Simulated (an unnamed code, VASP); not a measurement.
## TaS2: VASP beside the unnamed code

The input INCAR:

```
PREC = Accurate
ENCUT = 400
EDIFF = 1E-6
ISMEAR = 0
SIGMA = 0.04
LREAL = False
LASPH = True
NELM = 120
ALGO = Normal
ISIF = 2
LWAVE = False
LCHARG = True
LDIPOL = True
IDIPOL = 3
DIPOL = 0.5 0.5 0.383
GGA = PS
IVDW = 12
LELF = True
LVHAR = True
LVACPOTAV = True
NBANDS = 18
GGA_COMPAT = False
NELMDL = -8
```

KPOINTS

```
Automatic mesh
0
Gamma
  12 12 1
```

POSCAR

```
TaS2
1.0
    3.2740703814      0.0000000000      0.0000000000
   -1.6370351907      2.8354281241      0.0000000000
    0.0000000000      0.0000000000     24.5200000000
S Ta
2 1
Direct
    0.6666666667      0.3333333333      0.3191097712
    0.6666666667      0.3333333333      0.4464301501
    0.3333333333      0.6666666667      0.3830945331
```

Input for the unnamed code:

```yaml
crystal:
  lattice:
    - [3.2740703814, 0.0, 0.0]
    - [-1.6370351907, 2.8354281241, 0.0]
    - [0.0, 0.0, 24.52]
  atoms:
    - { symbol: S, position: [0.6666666667, 0.3333333333, 0.3191097712] }
    - { symbol: Ta, position: [0.3333333333, 0.6666666667, 0.3830945331] }
    - { symbol: S, position: [0.6666666667, 0.3333333333, 0.4464301501] }
basis:
  ecutwfc: 420
kpoints:
  mp_grid: { grid: [12, 12, 1] }
hamiltonian:
  xc: pbesol
  dispersion: d3bj
scf:
  occupations: { method: gaussian, width: 0.04 }
  n_extra_bands: 7
  max_iter: 160
output:
  forces: true
  eigenvalues: true
  write_density: true
  write_potential: true
  elf: true
  volumetric_format: npy
efield:
  axis: 3
  dipole_correction: true
```

Alike in both runs: task single point; functional PBEsol; dispersion D3(BJ); k mesh 12 × 12 × 1; occupations gaussian, width 0.04 eV; no spin polarisation.

|  | VASP | unnamed code |
| --- | --- | --- |
| version | VASP 6.6.1 | unnamed code |
| potentials or method | VASP PAW PBE potentials, release 64 (S, Ta_pv), cutoff 400 eV | scalar-relativistic, plane waves, PAW |
| valence electrons in the cell | 23 | 25 |

```tsv
	VASP	unnamed code	unnamed code less VASP
gap on the k mesh at the Fermi level (eV)	none	none	-
rms of the force components (eV/Å)	0.083	0.081	-0.0028
```

VASP's potentials were made for PBE, not for PBEsol. A gap of «none» marks a metal or a gap that the smearing closes. VASP's potentials hold 23 valence electrons a cell and the unnamed code's 25, so a difference there can come from the potentials and not from the codes. The unnamed code's warnings: xc potential rough in thin density.

Neither program's run includes spin-orbit coupling.

Run times:

|  | VASP | unnamed code |
| --- | --- | --- |
| wall time | not given | 3.2 s |
| run on | 1 core | 2 threads |
| processor | Intel Xeon Platinum 8375C (Ice Lake) | Intel Xeon 6975P-C (Granite Rapids) |
| launch command | `mpirun -np 1 vasp_std > vasp.out` | `dft run input.yaml --threads 2 --pin off --max-ram 5120MiB --backend cpu --events-out ev --progress --plain --runs-dir out` |

Each run was timed once on a host shared with other jobs, which can slow it. A time includes anything else that the run computed. The unnamed code was a development build.
